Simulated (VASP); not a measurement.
Set up this calculation in VASP 6.6.1, as the native input.

* Task: single point
* Functional: PBE
* Dispersion: D3(BJ)
* Potentials or basis: VASP PAW PBE potentials, release 64 (Pd, O, S)
* Cutoff: 520 eV
* k mesh: 12 × 12 × 1
* Occupations: gaussian, width 0.1 eV
* Spin: no spin polarisation
* Dipole correction: yes
* Further INCAR settings: ALGO = Normal; EDIFF = 1e-06; NBANDS = 18; NELMDL = -8

The structure of PdSO lies in POSCAR:

```
PdSO
1.0
    3.8963888648      0.0000000000      0.0000000000
   -1.9481944324      3.3743717399      0.0000000000
    0.0000000000      0.0000000000     32.0000000000
Pd O S
1 1 1
Direct
    0.0000000000      0.0000000000      0.4970133038
    0.3333333333      0.6666666667      0.5268593849
    0.3333333333      0.6666666667      0.4761273112
```

These files were run (other wordings do the same):

INCAR

```
ALGO = Normal
DIPOL = 0.5 0.5 0.500
EDIFF = 1E-6
ENCUT = 520
GGA = PE
GGA_COMPAT = F
IDIPOL = 3
ISIF = 2
ISMEAR = 0
IVDW = 12
LASPH = T
LCHARG = T
LDIPOL = T
LELF = T
LREAL = F
LVACPOTAV = T
LVHAR = T
LWAVE = F
NBANDS = 18
NELM = 120
NELMDL = -8
PREC = Accurate
SIGMA = 0.1
```

KPOINTS

```
k-points
0
Gamma
  12 12 1
```

Potentials or basis: VASP PAW PBE potentials, release 64 (Pd, O, S).

The run is started by

```sh
$ cat potpaw_PBE.64/Pd/POTCAR potpaw_PBE.64/O/POTCAR potpaw_PBE.64/S/POTCAR > POTCAR
$ mpirun -np 1 vasp_std > vasp.out
```

Results of the run:

The largest force is 0.055 eV/Å, the band gap on the k mesh is zero (bands 11 and 12 overlap by 0.18 eV) and the dispersion energy per atom is -0.145 eV.

Run time: 8.4 min on 1 thread of Intel Xeon 8481C (shared host), peak memory 0.62 GiB.
